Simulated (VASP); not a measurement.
A run of VASP 6.6.1 is set up as follows.

POSCAR

```
InAs
1.0
    4.3199525910      0.0000000000      0.0000000000
    0.0000000000      6.1093355429      0.0000000000
    0.0000000000      0.0000000000     20.3200000000
In As
3 3
Direct
    0.2500000000      0.0894771157      0.4124124867
    0.7500000000      0.6700474207      0.4999960319
    0.2500000000      0.0894707717      0.5875922388
    0.7500000000      0.8701209999      0.3816746609
    0.2500000000      0.4107716035      0.5000025470
    0.7500000000      0.8701120885      0.6183220347
```

The input INCAR.step1:

```
ALGO = Normal
DIPOL = 0.5 0.5 0.500
EDIFF = 1E-4
ENCUT = 520
GGA = PE
IDIPOL = 3
ISMEAR = -1
LASPH = T
LCHARG = F
LDIPOL = T
LREAL = F
LWAVE = T
NBANDS = 36
NELM = 100
PREC = Accurate
SIGMA = 0.02
```

INCAR.step2

```
ALGO = Normal
DIPOL = 0.5 0.5 0.500
EDIFF = 1E-7
ENCUT = 520
IDIPOL = 3
ISIF = 2
ISMEAR = -1
ISTART = 1
LASPH = T
LCHARG = F
LDIPOL = T
LMIXTAU = T
LREAL = F
LWAVE = F
METAGGA = R2SCAN
NBANDS = 36
NELM = 100
PREC = Accurate
SIGMA = 0.02
```

File KPOINTS:

```
k-points
0
Gamma
  6 4 1
```

Potentials or basis: VASP PAW PBE potentials, release 64 (In_d, As).

Command:

```bash
$ cat potpaw_PBE.64/In_d/POTCAR potpaw_PBE.64/As/POTCAR > POTCAR
$ cp INCAR.step1 INCAR
$ mpirun -np 1 vasp_std > vasp.out
$ cp INCAR.step2 INCAR
$ mpirun -np 1 vasp_std > vasp.out
```

Task: Estimate the band gap on the k mesh.

Result: 0.73 eV, indirect (least direct gap 1.15 eV).

Task: Estimate the largest force.

Result: 0.010 eV/Å.

Forces on the atoms (eV/Å):
```
In   0.000  0.000 -0.001
In   0.000  0.001  0.000
In   0.000  0.000  0.000
As   0.000 -0.002 -0.010
As   0.000  0.004  0.000
As   0.000 -0.003  0.010
```

Caveat: the PAW data sets were made with another functional, which shifts forces and pressure a little; spin-orbit coupling is left out, which moves the levels of the heavy elements.

Run time: the r2SCAN single point behind this (6 atoms in its input) took 30 min on one MPI rank of Intel Xeon 6975P-C (Granite Rapids). The host was shared with other jobs, which can slow a run.
